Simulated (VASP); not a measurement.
# Fe (Fm-3m) in VASP: single point with r2SCAN

Aim: the single point of Fe with r2SCAN.

All numbers are computed with VASP 6.6.1; they aren't measurements. Logs are shortened: lines on timing, memory, paths and dates and some standing lists are left out, and cuts for length are marked.

## (1) The cell of the first run

It takes space group Fm-3m (No. 225, cubic). Conventional cell: a = 3.647 Å, b = 3.647 Å, c = 3.647 Å, α = 90.00°, β = 90.00°, γ = 90.00°. Fe (site symmetry m-3m) has 12 Fe at 2.58 Å within 3.4 Å.

## (2) Single point, r2SCAN, collinear spin, ferromagnetic start

POSCAR

```
Fe
1.0
    0.0000000000      1.8235491382      1.8235491382
    1.8235491382      0.0000000000      1.8235491382
    1.8235491382      1.8235491382      0.0000000000
Fe
1
Direct
    0.0000000000      0.0000000000      0.0000000000
```

INCAR.step1

```
SYSTEM = Fe
PREC = Accurate ; ENCUT = 520
ISMEAR = 0 ; SIGMA = 0.1
LREAL = .FALSE. ; LASPH = .TRUE.
NELM = 150 ; ISPIN = 2
MAGMOM = 3.11 ; LMAXMIX = 4
NBANDS = 14 ; GGA = PE
ALGO = Normal ; EDIFF = 1E-4
LWAVE = .TRUE. ; LCHARG = .FALSE.
```

INCAR.step2

```
SYSTEM = Fe
PREC = Accurate ; ENCUT = 520
EDIFF = 1E-7 ; ISMEAR = 0
SIGMA = 0.1 ; LREAL = .FALSE.
LASPH = .TRUE. ; NELM = 150
ALGO = Normal ; ISIF = 2
LWAVE = .FALSE. ; LCHARG = .TRUE.
ISPIN = 2 ; MAGMOM = 3.11
LORBIT = 11 ; LMAXMIX = 4
METAGGA = R2SCAN ; LMIXTAU = .TRUE.
LELF = .TRUE. ; LVHAR = .TRUE.
NBANDS = 14 ; ISTART = 1
```

KPOINTS

```
regular mesh
0
G
  20 20 20
  0 0 0
```

Potentials or basis: VASP PAW PBE potentials, release 64 (Fe).

Run with:

```sh
> cat potpaw_PBE.64/Fe/POTCAR > POTCAR
> cp INCAR.step1 INCAR
> mpirun -np 1 vasp_std > vasp.out
> cp INCAR.step2 INCAR
> mpirun -np 1 vasp_std > vasp.out
```

OUTCAR:

```text
SYSTEM = Fe
   PREC = Accurate
   ENCUT = 520
   EDIFF = 1E-7
   ISMEAR = 0
   LREAL = .FALSE.
   LASPH = .TRUE.
   NELM = 150
   ISIF = 2
   ISPIN = 2
   LORBIT = 11
   METAGGA = R2SCAN
   ISTART = 1

 ion  position               nearest neighbor table
   1  0.000  0.000  0.000-

  LATTYP: Found a face centered cubic cell.
 ALAT       =     3.6470982764

  Lattice vectors:

 A1 = (   0.0000000000,   1.8235491382,   1.8235491382)
 A2 = (   1.8235491382,   0.0000000000,   1.8235491382)
 A3 = (   1.8235491382,   1.8235491382,   0.0000000000)

Analysis of symmetry for initial positions (statically):
=====================================================================
 Subroutine PRICEL returns:
 Original cell was already a primitive cell.

 Routine SETGRP: Setting up the symmetry group for a
 face centered cubic supercell.

 Subroutine GETGRP returns: Found 48 space group operations
 (whereof 48 operations were pure point group operations)
 out of a pool of 48 trial point group operations.

The static configuration has the point symmetry O_h .

Analysis of symmetry for dynamics (positions and initial velocities):
=====================================================================
 Subroutine PRICEL returns:
 Original cell was already a primitive cell.

 Routine SETGRP: Setting up the symmetry group for a
 face centered cubic supercell.

 Subroutine GETGRP returns: Found 48 space group operations
 (whereof 48 operations were pure point group operations)
 out of a pool of 48 trial point group operations.

The dynamic configuration has the point symmetry O_h .

Analysis of structural, dynamic, and magnetic symmetry:
=====================================================================
 Subroutine PRICEL returns:
 Original cell was already a primitive cell.

 Routine SETGRP: Setting up the symmetry group for a
 face centered cubic supercell.

 Subroutine GETGRP returns: Found 48 space group operations
 (whereof 48 operations were pure point group operations)
 out of a pool of 48 trial point group operations.

The overall configuration has the point symmetry O_h .

 Subroutine INISYM returns: Found 48 space group operations
 (whereof 48 operations are pure point group operations),
 and found     1 'primitive' translations

----------------------------------------------------------------------------------------

                                     Primitive cell

  volume of cell :      12.1278

  direct lattice vectors                    reciprocal lattice vectors
     0.000000000  1.823549138  1.823549138    -0.274190582  0.274190582  0.274190582
     1.823549138  0.000000000  1.823549138     0.274190582 -0.274190582  0.274190582
     1.823549138  1.823549138  0.000000000     0.274190582  0.274190582 -0.274190582

  length of vectors
     2.578887923  2.578887923  2.578887923     0.474912019  0.474912019  0.474912019

  position of ions in fractional coordinates (direct lattice)
     0.000000000  0.000000000  0.000000000

  ion indices of the primitive-cell ions
   primitive index   ion index
                 1           1

----------------------------------------------------------------------------------------

 KPOINTS: regular mesh

Automatic generation of k-mesh.
 Grid dimensions read from file:
 generate k-points for:   20   20   20

 Generating k-lattice:

  Cartesian coordinates                     Fractional coordinates (reciprocal lattice)
    -0.013709529  0.013709529  0.013709529     0.050000000  0.000000000  0.000000000
     0.013709529 -0.013709529  0.013709529     0.000000000  0.050000000  0.000000000
     0.013709529  0.013709529 -0.013709529     0.000000000  0.000000000  0.050000000

  Length of vectors
     0.023745601  0.023745601  0.023745601

  Shift w.r.t. Gamma in fractional coordinates (k-lattice)
     0.000000000  0.000000000  0.000000000

 Subroutine IBZKPT returns following result:
 ===========================================

 Found    256 irreducible k-points:

 Following reciprocal coordinates:
            Coordinates               Weight
  0.000000  0.000000  0.000000      1.000000
  0.050000  0.000000  0.000000      8.000000
  0.100000  0.000000  0.000000      8.000000
  0.150000  0.000000  0.000000      8.000000
  0.200000  0.000000  0.000000      8.000000
  0.250000  0.000000  0.000000      8.000000
[... 16 lines left out ...]
 -0.400000  0.050000  0.000000     24.000000
 -0.350000  0.050000  0.000000     24.000000
 [... further k-points ...]
   k-points           NKPTS =    256   k-points in BZ     NKDIM =    256   number of bands    NBANDS=     14
   number of dos      NEDOS =    301   number of ions     NIONS =      1
   total plane-waves  NPLWV =   8000
   dimension x,y,z NGX =    20 NGY =   20 NGZ =   20
   dimension x,y,z NGXF=    40 NGYF=   40 NGZF=   40
   ions per type =               1
   NGX,Y,Z   is equivalent  to a cutoff of  12.89, 12.89, 12.89 a.u.
   NGXF,Y,Z  is equivalent  to a cutoff of  25.79, 25.79, 25.79 a.u.
 SYSTEM =  Fe
   PREC   = accura    normal or accurate (medium, high low for compatibility)
   ISTART =      1    job   : 0-new  1-cont  2-samecut
   ICHARG =      0    charge: 1-file 2-atom 10-const
   ISPIN  =      2    spin polarized calculation?
   LNONCOLLINEAR =      F non collinear calculations
   LSORBIT =      F    spin-orbit coupling
   LASPH  =      T    aspherical Exc in radial PAW
   ENCUT  =  520.0 eV  38.22 Ry    6.18 a.u.   4.80  4.80  4.80*2*pi/ulx,y,z
   NELM   =    150;   NELMIN=  2; NELMDL=  0     # of ELM steps
   EDIFF  = 0.1E-06   stopping-criterion for ELM
   LREAL  =      F    real-space projection
   EDIFFG = 0.1E-05   stopping-criterion for IOM
   NSW    =      0    number of steps for IOM
   IBRION =     -1    ionic relax: 0-MD 1-quasi-New 2-CG
   NFREE  =      0    steps in history (QN), initial steepest desc. (CG)
   ISIF   =      2    stress and relaxation
   ISYM   =      2    0-nonsym 1-usesym 2-fastsym
   POTIM  = 0.5000    time-step for ionic-motion
   TEBEG  =    0.0;   TEEND  =   0.0 temperature during run
   PSTRESS=    0.0 pullay stress
   NELECT =       8.0000    total number of electrons
   NUPDOWN=      -1.0000    fix difference up-down
   EMIN   =  10.00;   EMAX   =-10.00  energy-range for DOS
   EFERMI =   0.00;   METHOD = LEGACY
   ISMEAR =     0;   SIGMA  =   0.10  broadening in eV -4-tet -1-fermi 0-gaus
   EFERMI_NEDOS =   21; number of points for ismear=-14 and -15
   IALGO  =     38    algorithm
   IMIX   =      4    mixing-type and parameters
     AMIX     =   0.40;   BMIX     =  1.00
     AMIX_MAG =   1.60;   BMIX_MAG =  1.00
  volume/ion in A,a.u.               =      12.13        81.84
  Fermi-wavevector in a.u.,A,eV,Ry     =   1.425096  2.693040 27.632041  2.030898
  Thomas-Fermi vector in A             =   2.545516
   LORBIT       =     11    0 simple, 1 ext, 2 COOP (PROOUT), +10 PAW based schemes
   METAGGA = R2SCAN    functional components
   LHFCALC =     F    Hartree Fock is set to
   AEXX    =    0.0000 exact exchange contribution
   IVDW    =     0    specifies the selected vdW correction
   LEPSILON=     F    determine dielectric tensor
   LRPA    =     F    only Hartree local field effects (RPA)
 spin polarized calculation
 Gauss-broadening in eV      SIGMA  =   0.10
  energy-cutoff  :      520.00
  volume of cell :       12.13
 maximum number of plane-waves:       335
   NGX =  9   NGY =  9   NGZ =  9

 number of electron       8.0000007 magnetization       2.8018010

 Free energy of the ion-electron system (eV)
  ---------------------------------------------------
  ext. energy  EPLUGINS =         0.00000000
  ---------------------------------------------------
  free energy    TOTEN  =       -14.25887928 eV

  energy without entropy =      -14.25489573  energy(sigma->0) =      -14.25688751

 E-fermi :   5.6888     XC(G=0): -13.8250

 val. band max:        5.6802232980   @ k =  -0.1500   0.2500   0.1000
 cond. band min:       5.6936376092   @ k =   0.4000   0.2500   0.0500
 fundamental gap:      0.0134143112
 Fermi energy:         5.6888008390

 spin component 1

 k-point     1 :       0.0000    0.0000    0.0000
  band No.  band energies     occupation
      1      -3.2107      1.00000
      2       2.2216      1.00000
      3       2.2217      1.00000
      4       2.2217      1.00000
      5       3.1049      1.00000
      6       3.1049      1.00000
      7      28.0536      0.00000
      8      31.9828      0.00000
      9      31.9828      0.00000
     10      31.9829      0.00000
     11      34.3810      0.00000
     12      34.3810      0.00000
     13      34.3810      0.00000
     14      37.8667      0.00000
[... 375 lines left out ...]
 k-point    24 :      -0.3500    0.0500    0.0000
  band No.  band energies     occupation
      1      -0.0664      1.00000
      2       2.1281      1.00000
      3       2.1717      1.00000
      4       2.9600      1.00000
      5       3.6894      1.00000
      6       4.1820      1.00000
      7      14.5059      0.00000
      8      26.2428      0.00000
      9      28.6551      0.00000
     10      30.6645      0.00000
     11      31.8885      0.00000
     12      33.7924      0.00000
     13      38.3452      0.00000
     14      44.2813      0.00000

 [... further k-points ...]

 spin component 2

 k-point     1 :       0.0000    0.0000    0.0000
  band No.  band energies     occupation
      1      -3.6696      1.00000
      2       5.7456      0.21110
      3       5.7456      0.21109
      4       5.7456      0.21084
      5       7.7394      0.00000
      6       7.7394      0.00000
      7      27.2702      0.00000
      8      33.0569      0.00000
      9      33.0569      0.00000
     10      33.0570      0.00000
     11      35.8852      0.00000
     12      35.8853      0.00000
     13      35.8853      0.00000
     14      37.4327      0.00000
[... 375 lines left out ...]
 k-point    24 :      -0.3500    0.0500    0.0000
  band No.  band energies     occupation
      1       0.7300      1.00000
      2       4.5255      1.00000
      3       5.9583      0.00007
      4       6.0601      0.00000
      5       7.9621      0.00000
      6       8.3089      0.00000
      7      16.1677      0.00000
      8      26.1707      0.00000
      9      29.7107      0.00000
     10      32.2470      0.00000
     11      33.1968      0.00000
     12      34.9949      0.00000
     13      39.4883      0.00000
     14      46.4749      0.00000

 [... further k-points ...]

------------------------ aborting loop because EDIFF is reached ----------------------------------------

  FORCE on cell =-STRESS in cart. coord.  units (eV):
  Direction    XX          YY          ZZ          XY          YZ          ZX
  --------------------------------------------------------------------------------------
  -------------------------------------------------------------------------------------
  Total       -0.0270809     -0.0270809     -0.0270809     -0.0000000     -0.0000000     -0.0000000
  in kB       -3.5775990     -3.5775990     -3.5775990     -0.0000000     -0.0000000     -0.0000000
  external PRESSURE =      -3.5775990 kB  Pullay stress =       0.0000000 kB

 VOLUME and BASIS-vectors are now :
 -----------------------------------------------------------------------------
  energy-cutoff  :      520.00
  volume of cell :       12.13
      direct lattice vectors                 reciprocal lattice vectors
     0.000000000  1.823549138  1.823549138    -0.274190582  0.274190582  0.274190582
     1.823549138  0.000000000  1.823549138     0.274190582 -0.274190582  0.274190582
     1.823549138  1.823549138  0.000000000     0.274190582  0.274190582 -0.274190582

 POSITION                                       TOTAL-FORCE (eV/Angst)
 -----------------------------------------------------------------------------------
      0.00000      0.00000      0.00000        -0.000000     -0.000000     -0.000000
 -----------------------------------------------------------------------------------
    total drift:                                0.000000     -0.000000     -0.000000

  FREE ENERGIE OF THE ION-ELECTRON SYSTEM (eV)
  ---------------------------------------------------
  free  energy   TOTEN  =       -14.2588792836 eV

  energy  without entropy=      -14.2548957313  energy(sigma->0) =      -14.25688751

 total charge

# of ion       s       p       d       tot
------------------------------------------
    1        0.480   0.534   6.127   7.141

 magnetization (x)

# of ion       s       p       d       tot
------------------------------------------
    1       -0.009  -0.089   2.954   2.856
```

Wall time 8.7 min (1 thread of Intel Xeon Platinum 8488C (Sapphire Rapids), shared host); peak memory 0.18 GiB.

What came out:

| Property | Result |
| --- | --- |
| Free energy | -14.2589 eV |
| Pressure | -0.4 GPa |
| Net moment | 2.80 μB per cell |
| Site moments | Fe +2.86 μB |
| Valence electrons inside the program's atomic spheres | Fe 7.14 |

Levels at points of the mesh, in eV from the Fermi level:
Spin up:
| k point | band 2 | band 3 | band 4 | band 5 | band 6 | band 7 | band 8 | band 9 |
| --- | --- | --- | --- | --- | --- | --- | --- | --- |
| (0.00, 0.00, 0.00) | -3.47 | -3.47 | -3.47 | -2.58 | -2.58 | 22.36 | 26.29 | 26.29 |
| (0.50, 0.00, 0.00) | -3.66 | -3.66 | -1.64 | -1.64 | -0.45 | 5.45 | 20.93 | 23.78 |
| (0.50, 0.50, 0.00) | -5.28 | -1.83 | -1.34 | -1.34 | 2.23 | 8.80 | 14.10 | 14.10 |
Spin down:
```csv
k point,band 1,band 2,band 3,band 4,band 5,band 6,band 7,band 8
"(0.00, 0.00, 0.00)",-9.36,0.06,0.06,0.06,2.05,2.05,21.58,27.37
"(0.50, 0.00, 0.00)",-3.89,-0.91,0.22,0.22,2.71,2.71,7.89,20.30
"(0.50, 0.50, 0.00)",-3.37,-2.62,2.03,2.71,2.71,2.99,11.05,14.93
```

Caveat: the PAW data sets were made with another functional, which shifts forces and pressure a little.
